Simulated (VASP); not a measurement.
Ta3H, 8 atoms in the cell. The cell holds a slab with vacuum, 8 atoms: a = 4.600 Å, b = 4.600 Å, c = 22.402 Å, α = 90.00°, β = 90.00°, γ = 120.00°. 

* Program: VASP 6.6.1
* Task: single point
* Functional: LDA
* Potentials or basis: VASP PAW LDA potentials, release 64 (Ta_pv, H)
* Cutoff: 520 eV
* k mesh: 6 × 6 × 1
* Occupations: gaussian, width 0.1 eV
* Spin: no spin polarisation
* Dipole correction: yes
* Further INCAR settings: ALGO = Normal; EDIFF = 1e-06; NBANDS = 44

Potentials or basis: VASP PAW LDA potentials, release 64 (Ta_pv, H).

Run with:

```console
$ cat potpaw_LDA.64/Ta_pv/POTCAR potpaw_LDA.64/H/POTCAR > POTCAR
$ mpirun -np 1 vasp_std > vasp.out
```

Hardware: 1 thread of Intel(R) Xeon(R) 6975P-C (Granite Rapids), with other jobs on the host.

Task: Estimate the wall time of this run.

Result: Run time: 6.3 min on 1 thread of Intel(R) Xeon(R) 6975P-C (Granite Rapids), with other jobs on the host, peak memory 0.47 GiB. Counts: scf iterations 33, k points 13.
